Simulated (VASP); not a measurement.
# PtS2 in VASP: a series of runs, part 2 of 3

VASP 6.6.1. The steps go on from the part before.

**3. Single point, PBE+D3(BJ)**

This run uses another cell than the first one.

INCAR

```
ALGO = Normal
DIPOL = 0.5 0.5 0.500
EDIFF = 1E-6
ENCUT = 400
GGA = PE
GGA_COMPAT = False
IDIPOL = 3
ISIF = 2
ISMEAR = 0
IVDW = 12
LASPH = True
LCHARG = False
LDIPOL = True
LREAL = False
LWAVE = False
NBANDS = 18
NELM = 120
NELMDL = -8
PREC = Accurate
SIGMA = 0.1
```

KPOINTS

```
k-points
0
Gamma
  15 15 1
```

POSCAR

```
PtS2
1.0
    3.6000000000      0.0000000000      0.0000000000
   -1.8000000000      3.1176914536      0.0000000000
    0.0000000000      0.0000000000     32.0000000000
Pt S
1 2
Direct
    0.0000000000      0.0000000000      0.5000000000
    0.3333333333      0.6666666667      0.5442968750
    0.3333333333      0.6666666667      0.4557031250
```

Potentials or basis: VASP PAW PBE potentials, release 64 (Pt, S).

Command:

```sh
$ cat potpaw_PBE.64/Pt/POTCAR potpaw_PBE.64/S/POTCAR > POTCAR
$ mpirun -np 1 vasp_std > vasp.out
```

OUTCAR:

```text
EDIFF = 1E-6
   ENCUT = 400
   GGA = PE
   ISIF = 2
   ISMEAR = 0
   IVDW = 12
   LASPH = True
   LREAL = False
   NELM = 120
   NELMDL = -8
   PREC = Accurate
 IVDW          = 12

 ion  position               nearest neighbor table
   1  0.000  0.000  0.500-   2 2.52   3 2.52   2 2.52   3 2.52   2 2.52   3 2.52
   2  0.333  0.667  0.544-   1 2.52   1 2.52   1 2.52
   3  0.333  0.667  0.456-   1 2.52   1 2.52   1 2.52

  LATTYP: Found a hexagonal cell.
 ALAT       =     3.6000000000
 C/A-ratio  =     8.8888888889

  Lattice vectors:

 A1 = (   3.6000000000,   0.0000000000,   0.0000000000)
 A2 = (  -1.8000000000,   3.1176914536,   0.0000000000)
 A3 = (   0.0000000000,   0.0000000000,  32.0000000000)

Analysis of symmetry for initial positions (statically):
=====================================================================
 Subroutine PRICEL returns:
 Original cell was already a primitive cell.

 Routine SETGRP: Setting up the symmetry group for a
 hexagonal supercell.

 Subroutine GETGRP returns: Found 12 space group operations
 (whereof 12 operations were pure point group operations)
 out of a pool of 24 trial point group operations.

The static configuration has the point symmetry D_3h.

Analysis of symmetry for dynamics (positions and initial velocities):
=====================================================================
 Subroutine PRICEL returns:
 Original cell was already a primitive cell.

 Routine SETGRP: Setting up the symmetry group for a
 hexagonal supercell.

 Subroutine GETGRP returns: Found 12 space group operations
 (whereof 12 operations were pure point group operations)
 out of a pool of 24 trial point group operations.

The dynamic configuration has the point symmetry D_3h.

 Subroutine INISYM returns: Found 12 space group operations
 (whereof 12 operations are pure point group operations),
 and found     1 'primitive' translations

----------------------------------------------------------------------------------------

                                     Primitive cell

[... 120 lines left out ...]
   IVDW    =    12    specifies the selected vdW correction
   LEPSILON=     F    determine dielectric tensor
   LRPA    =     F    only Hartree local field effects (RPA)
 non-spin polarized calculation
 Gauss-broadening in eV      SIGMA  =   0.10
  energy-cutoff  :      400.00
  volume of cell :      359.16
 maximum number of plane-waves:      6560
 NGX is ok and might be reduce to    24
   NGX = 11   NGY = 11   NGZ =105

 dipolmoment           0.000000      0.000000      0.000000 electrons x Angstroem

 number of electron      21.9999994 magnetization

 dipolmoment           0.000000      0.000000     -0.000000 electrons x Angstroem

 Free energy of the ion-electron system (eV)
  ---------------------------------------------------
  ext. energy  EPLUGINS =         0.00000000
  ---------------------------------------------------
  free energy    TOTEN  =       -13.51708461 eV

  energy without entropy =      -13.50276633  energy(sigma->0) =      -13.50992547

 E-fermi :  -3.4511     XC(G=0):  -2.1213

 val. band max:       -3.4566283394   @ k =   0.2000   0.1333   0.0000
 cond. band min:      -3.4103033130   @ k =   0.1333   0.0667   0.0000
 fundamental gap:      0.0463250263
 Fermi energy:        -3.4510525676

 k-point     1 :       0.0000    0.0000    0.0000
  band No.  band energies     occupation
      1     -17.9109      2.00000
      2     -16.2199      2.00000
      3      -9.4223      2.00000
      4      -8.2611      2.00000
      5      -8.2611      2.00000
      6      -7.5961      2.00000
[... 481 lines left out ...]
      5      -8.3046      2.00000
      6      -7.3395      2.00000
[... 10 lines left out ...]
     17       4.5139      0.00000
     18       4.6016      0.00000

 [... further k-points ...]

------------------------ aborting loop because EDIFF is reached ----------------------------------------

 vacuum level on the upper side and lower side of the slab       (xc-potential included)        -0.077        -0.077

 Edisp (eV)   -0.76764

 E8    (eV) :    -0.3295

  FORCE on cell =-STRESS in cart. coord.  units (eV):
  Direction    XX          YY          ZZ          XY          YZ          ZX
  --------------------------------------------------------------------------------------
  -------------------------------------------------------------------------------------
  Total      -4.23035    -4.23035    -2.96916     0.00000    -0.00000     0.00000
  in kB     -18.87129   -18.87129   -13.24521     0.00000    -0.00000     0.00000
  external pressure =      -17.00 kB  Pullay stress =        0.00 kB

 VOLUME and BASIS-vectors are now :
 -----------------------------------------------------------------------------
  energy-cutoff  :      400.00
  volume of cell :      359.16
      direct lattice vectors                 reciprocal lattice vectors
     3.600000000  0.000000000  0.000000000     0.277777778  0.160375075  0.000000000
    -1.800000000  3.117691454  0.000000000     0.000000000  0.320750150  0.000000000
     0.000000000  0.000000000 32.000000000     0.000000000  0.000000000  0.031250000

 POSITION                                       TOTAL-FORCE (eV/Angst)
 -----------------------------------------------------------------------------------
      0.00000      0.00000     16.00000         0.000000     -0.000000      0.000000
     -0.00000      2.07846     17.41750        -0.000000      0.000000     -1.037751
     -0.00000      2.07846     14.58250         0.000000     -0.000000      1.037751
 -----------------------------------------------------------------------------------
    total drift:                                0.000000     -0.000000     -0.000000

  FREE ENERGIE OF THE ION-ELECTRON SYSTEM (eV)
  ---------------------------------------------------
  free  energy   TOTEN  =       -14.2847203514 eV

  energy  without entropy=      -14.2704020765  energy(sigma->0) =      -14.27756121

 vacuum level on the upper side and lower side of the slab         1.807         1.807
```

OSZICAR:

```text
N       E                     dE             d eps       ncg     rms          rms(c)
DAV:   1     0.159407277065E+03    0.15941E+03   -0.59617E+03   980   0.691E+02
DAV:   2     0.525300553393E+01   -0.15415E+03   -0.14408E+03  1588   0.144E+02
DAV:   3    -0.141173847937E+02   -0.19370E+02   -0.19160E+02  1222   0.647E+01
[... 16 lines left out ...]
DAV:  20    -0.135170784769E+02   -0.57642E-05   -0.45319E-07   854   0.189E-03    0.787E-04
DAV:  21    -0.135170811307E+02   -0.26538E-05   -0.11547E-07  1010   0.916E-04    0.455E-04
DAV:  22    -0.135170831048E+02   -0.19741E-05   -0.69202E-08   950   0.793E-04    0.141E-04
DAV:  23    -0.135170841792E+02   -0.10744E-05   -0.23978E-08  1036   0.393E-04    0.158E-04
DAV:  24    -0.135170846057E+02   -0.42653E-06   -0.71925E-09  1006   0.214E-04
   1 F= -.14284720E+02 E0= -.14277561E+02  d E =-.143183E-01
```

Run time: 3 min. Hardware: 1 thread of Intel Xeon (Emerald Rapids), shared host; peak memory 0.37 GiB.

What came out:

```
Free energy                : -14.2847 eV
Largest force              : 1.038 eV/Å
Band gap on the k mesh     : zero (bands 11 and 12 overlap by 0.48 eV)
Dispersion energy per atom : -0.256 eV
```

Forces on the atoms (eV/Å):
```
Pt   0.000  0.000  0.000
S    0.000  0.000 -1.038
S    0.000  0.000  1.038
```

Caveat: spin-orbit coupling is left out, which moves the levels of the heavy elements.

**4. Single point, PBE+D3(BJ)**

This run uses another cell than the first one.

INCAR

```
SYSTEM = PtS2
  PREC = Accurate
  ENCUT = 400
  EDIFF = 1E-6
  ISMEAR = 0
  SIGMA = 0.1
  LREAL = .FALSE.
  LASPH = .TRUE.
  NELM = 120
  ALGO = Normal
  ISIF = 2
  LWAVE = .FALSE.
  LCHARG = .FALSE.
  LDIPOL = .TRUE.
  IDIPOL = 3
  DIPOL = 0.5 0.5 0.500
  GGA = PE
  IVDW = 12
  NBANDS = 18
  GGA_COMPAT = .FALSE.
  NELMDL = -8
```

KPOINTS

```
Automatic mesh
0
G
  15 15 1
  0 0 0
```

POSCAR

```
PtS2
1.0
    3.4280000000      0.0000000000      0.0000000000
   -1.7140000000      2.9687350842      0.0000000000
    0.0000000000      0.0000000000     32.0000000000
Pt S
1 2
Direct
    0.0000000000      0.0000000000      0.5000000000
    0.3333333333      0.6666666667      0.5471718750
    0.3333333333      0.6666666667      0.4528281250
```

Command:

```sh
$ cat potpaw_PBE.64/Pt/POTCAR potpaw_PBE.64/S/POTCAR > POTCAR
$ mpirun -np 1 vasp_std > vasp.out
```

It took 2 min on 1 thread of Intel Xeon 8481C, shared host; peak memory 0.39 GiB.

Results (log left out):

* Free energy: -14.4059 eV
* Largest force: 1.006 eV/Å
* Band gap on the k mesh: zero (bands 11 and 12 overlap by 0.74 eV)
* Dispersion energy per atom: -0.279 eV

Forces in eV/Å, atoms in the order of the input:
```
Pt   0.000  0.000  0.000
S    0.000  0.000 -1.006
S    0.000  0.000  1.006
```

Levels at points of the mesh, in eV from the Fermi level:
```csv
k point,band 9,band 10,band 11,band 12,band 13,band 14
"(0.00, 0.00, 0.00)",-2.01,0.43,0.43,0.70,0.70,3.38
```

Caveat: spin-orbit coupling is left out, which moves the levels of the heavy elements.

**5. Single point, PBE+D3(BJ)**

This run uses another cell than the first one.

INCAR

```
PREC     = Accurate       # precision mode
ENCUT    = 400            # plane-wave cutoff, eV
EDIFF    = 1E-6           # SCF threshold, eV
ISMEAR   = 0              # smearing method
SIGMA    = 0.1            # smearing width, eV
LREAL    = F              # projectors in reciprocal space
LASPH    = T              # aspherical terms in the spheres
NELM     = 120            # most SCF steps
ALGO     = Normal         # electronic algorithm
ISIF     = 2              # what is computed and relaxed
LWAVE    = F              # write WAVECAR
LCHARG   = F              # write CHGCAR
LDIPOL   = T            
IDIPOL   = 3            
DIPOL    = 0.5 0.5 0.500
GGA      = PE             # functional
IVDW     = 12             # dispersion correction
NBANDS   = 18             # bands
GGA_COMPAT= F            
NELMDL   = -8
```

KPOINTS

```
Automatic mesh
0
Gamma
  15 15 1
```

POSCAR

```
PtS2
1.0
    3.4280000000      0.0000000000      0.0000000000
   -1.7140000000      2.9687350842      0.0000000000
    0.0000000000      0.0000000000     32.0000000000
Pt S
1 2
Direct
    0.0000000000      0.0000000000      0.5000000000
    0.3333333333      0.6666666667      0.5433281250
    0.3333333333      0.6666666667      0.4566718750
```

Command:

```sh
$ cat potpaw_PBE.64/Pt/POTCAR potpaw_PBE.64/S/POTCAR > POTCAR
$ mpirun -np 1 vasp_std > vasp.out
```

It took 1.9 min on 1 thread of Intel Xeon 8481C, shared host; peak memory 0.39 GiB.

It converged, with:

* Free energy: -14.4966 eV
* Largest force: 0.333 eV/Å
* Band gap on the k mesh: zero (bands 11 and 12 overlap by 0.65 eV)
* Dispersion energy per atom: -0.286 eV

Forces on the atoms (eV/Å):
```
Pt   0.000  0.000  0.000
S    0.000  0.000  0.333
S    0.000  0.000 -0.333
```

Levels at points of the mesh, in eV from the Fermi level:
```
           k point  band 9  band 10  band 11  band 12  band 13  band 14
(0.00, 0.00, 0.00)   -1.75     0.34     0.34     0.76     0.76     3.20
```

Caveat: spin-orbit coupling is left out, which moves the levels of the heavy elements.

(Continued in part 3 of 3.)

The gap in the log of VASP goes by the Fermi energy; the results here count the filled bands.